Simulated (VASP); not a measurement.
# AlBPd3 (Pm-3m) in VASP: single point with PBE

Aim: the single point of AlBPd3 with PBE.

All numbers are computed with VASP 6.6.1; they aren't measurements. Logs are shortened: lines on timing, memory, paths and dates and some standing lists are left out, and cuts for length are marked.

## 1. The cell of the first run

It takes space group Pm-3m (No. 221, cubic). The conventional cell has a = 3.867 Å, b = 3.867 Å, c = 3.867 Å, α = 90.00°, β = 90.00°, γ = 90.00°. Al (site symmetry m-3m) has 12 Pd at 2.73 Å and 8 B at 3.35 Å within 3.6 Å. Within 2.6 Å of Pd (site symmetry 4/mmm) lie 2 B at 1.93 Å. B (site symmetry m-3m) has 6 Pd at 1.93 Å within 2.6 Å.

## 2. Single point, PBE

Input file INCAR:

```
ALGO = Normal
EDIFF = 1E-6
ENCUT = 500
GGA = PE
GGA_COMPAT = False
ISIF = 2
ISMEAR = -1
LASPH = True
LCHARG = True
LELF = True
LREAL = False
LVHAR = True
LWAVE = False
NBANDS = 26
NELM = 120
PREC = Accurate
SIGMA = 0.1
```

Input file KPOINTS:

```
k-points
0
Gamma
  9 9 9
```

Input file POSCAR:

```
AlBPd3
1.0
    3.8665250000      0.0000000000      0.0000000000
    0.0000000000      3.8665250000      0.0000000000
    0.0000000000      0.0000000000      3.8665250000
Al Pd B
1 3 1
Direct
    0.0000000000      0.0000000000      0.0000000000
    0.0000000000      0.5000000000      0.5000000000
    0.5000000000      0.0000000000      0.5000000000
    0.5000000000      0.5000000000      0.0000000000
    0.5000000000      0.5000000000      0.5000000000
```

Potentials or basis: VASP PAW PBE potentials, release 64 (Al, Pd, B).

The run is started by

```console
$ cat potpaw_PBE.64/Al/POTCAR potpaw_PBE.64/Pd/POTCAR potpaw_PBE.64/B/POTCAR > POTCAR
$ mpirun -np 1 vasp_std > vasp.out
```

OUTCAR:

```text
EDIFF = 1E-6
   ENCUT = 500
   GGA = PE
   ISIF = 2
   ISMEAR = -1
   LASPH = True
   LREAL = False
   NELM = 120
   PREC = Accurate

 ion  position               nearest neighbor table
   1  0.000  0.000  0.000-   2 2.73   3 2.73   4 2.73   2 2.73   3 2.73   2 2.73   4 2.73   2 2.73
                             3 2.73   4 2.73   3 2.73   4 2.73
   2  0.000  0.500  0.500-   5 1.93   5 1.93   4 2.73   1 2.73   1 2.73   4 2.73   1 2.73   3 2.73
                             1 2.73   3 2.73   4 2.73   3 2.73   4 2.73   3 2.73
   3  0.500  0.000  0.500-   5 1.93   5 1.93   4 2.73   1 2.73   1 2.73   4 2.73   2 2.73   4 2.73
                             2 2.73   4 2.73   1 2.73   2 2.73   1 2.73   2 2.73
   4  0.500  0.500  0.000-   5 1.93   5 1.93   3 2.73   1 2.73   2 2.73   3 2.73   2 2.73   1 2.73
                             3 2.73   3 2.73   1 2.73   2 2.73   2 2.73   1 2.73
   5  0.500  0.500  0.500-   2 1.93   3 1.93   4 1.93   4 1.93   3 1.93   2 1.93

  LATTYP: Found a simple cubic cell.
 ALAT       =     3.8665250000

  Lattice vectors:

 A1 = (   3.8665250000,   0.0000000000,   0.0000000000)
 A2 = (   0.0000000000,   3.8665250000,   0.0000000000)
 A3 = (   0.0000000000,   0.0000000000,   3.8665250000)

Analysis of symmetry for initial positions (statically):
=====================================================================
 Subroutine PRICEL returns:
 Original cell was already a primitive cell.

 Routine SETGRP: Setting up the symmetry group for a
 simple cubic supercell.

 Subroutine GETGRP returns: Found 48 space group operations
 (whereof 48 operations were pure point group operations)
 out of a pool of 48 trial point group operations.

The static configuration has the point symmetry O_h .

Analysis of symmetry for dynamics (positions and initial velocities):
=====================================================================
 Subroutine PRICEL returns:
 Original cell was already a primitive cell.

 Routine SETGRP: Setting up the symmetry group for a
 simple cubic supercell.

 Subroutine GETGRP returns: Found 48 space group operations
 (whereof 48 operations were pure point group operations)
 out of a pool of 48 trial point group operations.

The dynamic configuration has the point symmetry O_h .

 Subroutine INISYM returns: Found 48 space group operations
 (whereof 48 operations are pure point group operations),
 and found     1 'primitive' translations

----------------------------------------------------------------------------------------

                                     Primitive cell

  volume of cell :      57.8046

  direct lattice vectors                    reciprocal lattice vectors
     3.866525000  0.000000000  0.000000000     0.258630165  0.000000000  0.000000000
     0.000000000  3.866525000  0.000000000     0.000000000  0.258630165  0.000000000
     0.000000000  0.000000000  3.866525000     0.000000000  0.000000000  0.258630165

  length of vectors
     3.866525000  3.866525000  3.866525000     0.258630165  0.258630165  0.258630165

  position of ions in fractional coordinates (direct lattice)
     0.000000000  0.000000000  0.000000000
     0.000000000  0.500000000  0.500000000
     0.500000000  0.000000000  0.500000000
     0.500000000  0.500000000  0.000000000
     0.500000000  0.500000000  0.500000000

  ion indices of the primitive-cell ions
   primitive index   ion index
                 1           1
                 2           2
                 3           3
                 4           4
                 5           5

----------------------------------------------------------------------------------------

 KPOINTS: k-points

Automatic generation of k-mesh.
 Grid dimensions read from file:
 generate k-points for:    9    9    9

 Generating k-lattice:

  Cartesian coordinates                     Fractional coordinates (reciprocal lattice)
     0.028736685  0.000000000  0.000000000     0.111111111  0.000000000  0.000000000
     0.000000000  0.028736685  0.000000000     0.000000000  0.111111111  0.000000000
     0.000000000  0.000000000  0.028736685     0.000000000  0.000000000  0.111111111

  Length of vectors
     0.028736685  0.028736685  0.028736685

  Shift w.r.t. Gamma in fractional coordinates (k-lattice)
     0.000000000  0.000000000  0.000000000

 Subroutine IBZKPT returns following result:
 ===========================================

 Found     35 irreducible k-points:

 Following reciprocal coordinates:
            Coordinates               Weight
  0.000000  0.000000  0.000000      1.000000
  0.111111  0.000000  0.000000      6.000000
  0.222222  0.000000  0.000000      6.000000
  0.333333  0.000000  0.000000      6.000000
  0.444444  0.000000  0.000000      6.000000
  0.111111  0.111111  0.000000     12.000000
[... 16 lines left out ...]
  0.333333  0.333333  0.111111     24.000000
  0.444444  0.333333  0.111111     48.000000
 [... further k-points ...]
   k-points           NKPTS =     35   k-points in BZ     NKDIM =     35   number of bands    NBANDS=     26
   number of dos      NEDOS =    301   number of ions     NIONS =      5
   total plane-waves  NPLWV =  21952
   dimension x,y,z NGX =    28 NGY =   28 NGZ =   28
   dimension x,y,z NGXF=    56 NGYF=   56 NGZF=   56
   ions per type =               1   3   1
   NGX,Y,Z   is equivalent  to a cutoff of  12.04, 12.04, 12.04 a.u.
   NGXF,Y,Z  is equivalent  to a cutoff of  24.08, 24.08, 24.08 a.u.
 SYSTEM =  unknown system
   PREC   = accura    normal or accurate (medium, high low for compatibility)
   ISTART =      0    job   : 0-new  1-cont  2-samecut
   ICHARG =      2    charge: 1-file 2-atom 10-const
   ISPIN  =      1    spin polarized calculation?
   LNONCOLLINEAR =      F non collinear calculations
   LSORBIT =      F    spin-orbit coupling
   LASPH  =      T    aspherical Exc in radial PAW
   ENCUT  =  500.0 eV  36.75 Ry    6.06 a.u.   7.05  7.05  7.05*2*pi/ulx,y,z
   NELM   =    120;   NELMIN=  2; NELMDL= -5     # of ELM steps
   EDIFF  = 0.1E-05   stopping-criterion for ELM
   LREAL  =      F    real-space projection
   EDIFFG = 0.1E-04   stopping-criterion for IOM
   NSW    =      0    number of steps for IOM
   IBRION =     -1    ionic relax: 0-MD 1-quasi-New 2-CG
   NFREE  =      0    steps in history (QN), initial steepest desc. (CG)
   ISIF   =      2    stress and relaxation
   ISYM   =      2    0-nonsym 1-usesym 2-fastsym
   POTIM  = 0.5000    time-step for ionic-motion
   TEBEG  =    0.0;   TEEND  =   0.0 temperature during run
   PSTRESS=    0.0 pullay stress
   NELECT =      36.0000    total number of electrons
   NUPDOWN=      -1.0000    fix difference up-down
   EMIN   =  10.00;   EMAX   =-10.00  energy-range for DOS
   EFERMI =   0.00;   METHOD = LEGACY
   ISMEAR =    -1;   SIGMA  =   0.10  broadening in eV -4-tet -1-fermi 0-gaus
   EFERMI_NEDOS =   21; number of points for ismear=-14 and -15
   IALGO  =     38    algorithm
   IMIX   =      4    mixing-type and parameters
     AMIX     =   0.40;   BMIX     =  1.00
     AMIX_MAG =   1.60;   BMIX_MAG =  1.00
  volume/ion in A,a.u.               =      11.56        78.02
  Fermi-wavevector in a.u.,A,eV,Ry     =   1.398046  2.641924 26.593037  1.954533
  Thomas-Fermi vector in A             =   2.521243
   LORBIT       =      0    0 simple, 1 ext, 2 COOP (PROOUT), +10 PAW based schemes
   GGA     = PE    functional components
   LHFCALC =     F    Hartree Fock is set to
   AEXX    =    0.0000 exact exchange contribution
   IVDW    =     0    specifies the selected vdW correction
   LEPSILON=     F    determine dielectric tensor
   LRPA    =     F    only Hartree local field effects (RPA)
 non-spin polarized calculation
  energy-cutoff  :      500.00
  volume of cell :       57.80
 maximum number of plane-waves:      1482
   NGX = 15   NGY = 15   NGZ = 15

 number of electron      36.0000024 magnetization

 Free energy of the ion-electron system (eV)
  ---------------------------------------------------
  ext. energy  EPLUGINS =         0.00000000
  ---------------------------------------------------
  free energy    TOTEN  =       -25.83364940 eV

  energy without entropy =      -25.78383950  energy(sigma->0) =      -25.80874445

 E-fermi :  12.5316     XC(G=0): -13.1491

 val. band max:       12.4954637884   @ k =   0.2222   0.2222   0.2222
 cond. band min:      12.5816097354   @ k =   0.2222   0.1111   0.1111
 fundamental gap:      0.0861459471
 Fermi energy:        12.5316047149

 k-point     1 :       0.0000    0.0000    0.0000
  band No.  band energies     occupation
      1      -0.6069      2.00000
      2       2.8488      2.00000
      3       5.5255      2.00000
      4       5.5255      2.00000
      5       5.5255      2.00000
      6       6.3328      2.00000
[... 18 lines left out ...]
     25      18.5967      0.00000
     26      24.0984      0.00000

 k-point     2 :       0.1111    0.0000    0.0000
  band No.  band energies     occupation
      1      -0.4906      2.00000
      2       2.9602      2.00000
      3       5.5593      2.00000
      4       5.5725      2.00000
      5       5.5725      2.00000
      6       6.3083      2.00000
[... 18 lines left out ...]
     25      19.0303      0.00000
     26      23.4135      0.00000

 k-point     3 :       0.2222    0.0000    0.0000
  band No.  band energies     occupation
      1      -0.1596      2.00000
      2       3.2797      2.00000
      3       5.6499      2.00000
      4       5.7158      2.00000
      5       5.7158      2.00000
      6       6.1747      2.00000
[... 572 lines left out ...]
 k-point    23 :       0.3333    0.3333    0.1111
  band No.  band energies     occupation
      1       1.3052      2.00000
      2       4.4709      2.00000
      3       4.4813      2.00000
      4       4.9854      2.00000
      5       5.4044      2.00000
      6       6.5159      2.00000
[... 18 lines left out ...]
     25      20.0671      0.00000
     26      20.7231      0.00000

 k-point    24 :       0.4444    0.3333    0.1111
  band No.  band energies     occupation
      1       1.7578      2.00000
      2       3.9039      2.00000
      3       4.5647      2.00000
      4       4.9857      2.00000
      5       5.3924      2.00000
      6       6.4143      2.00000
[... 18 lines left out ...]
     25      19.5731      0.00000
     26      20.8048      0.00000

 [... further k-points ...]

------------------------ aborting loop because EDIFF is reached ----------------------------------------

  FORCE on cell =-STRESS in cart. coord.  units (eV):
  Direction    XX          YY          ZZ          XY          YZ          ZX
  --------------------------------------------------------------------------------------
  -------------------------------------------------------------------------------------
  Total       20.6408455     20.6408455     20.6408455     -0.0000000     -0.0000000     -0.0000000
  in kB      572.1048078    572.1048078    572.1048078     -0.0000000     -0.0000000     -0.0000000
  external PRESSURE =     572.1048078 kB  Pullay stress =       0.0000000 kB

 VOLUME and BASIS-vectors are now :
 -----------------------------------------------------------------------------
  energy-cutoff  :      500.00
  volume of cell :       57.80
      direct lattice vectors                 reciprocal lattice vectors
     3.866525000  0.000000000  0.000000000     0.258630165  0.000000000  0.000000000
     0.000000000  3.866525000  0.000000000     0.000000000  0.258630165  0.000000000
     0.000000000  0.000000000  3.866525000     0.000000000  0.000000000  0.258630165

 POSITION                                       TOTAL-FORCE (eV/Angst)
 -----------------------------------------------------------------------------------
      0.00000      0.00000      0.00000         0.000000      0.000000      0.000000
      0.00000      1.93326      1.93326         0.000000      0.000000      0.000000
      1.93326      0.00000      1.93326         0.000000      0.000000      0.000000
      1.93326      1.93326      0.00000         0.000000      0.000000      0.000000
      1.93326      1.93326      1.93326         0.000000      0.000000      0.000000
 -----------------------------------------------------------------------------------
    total drift:                                0.000000      0.000000      0.000000

  FREE ENERGIE OF THE ION-ELECTRON SYSTEM (eV)
  ---------------------------------------------------
  free  energy   TOTEN  =       -25.8336494021 eV

  energy  without entropy=      -25.7838395046  energy(sigma->0) =      -25.80874445
```

Wall time 51 s (1 thread of Intel Xeon (Emerald Rapids), shared host); peak memory 0.19 GiB.

Results:

- Free energy: -25.8336 eV
- Pressure: 57.2 GPa
- Band gap on the k mesh: zero (bands 18 and 19 overlap by 2.75 eV)

Caveat: the cell stands under pressure.

The gap in the log of VASP goes by the Fermi energy; the results here count the filled bands.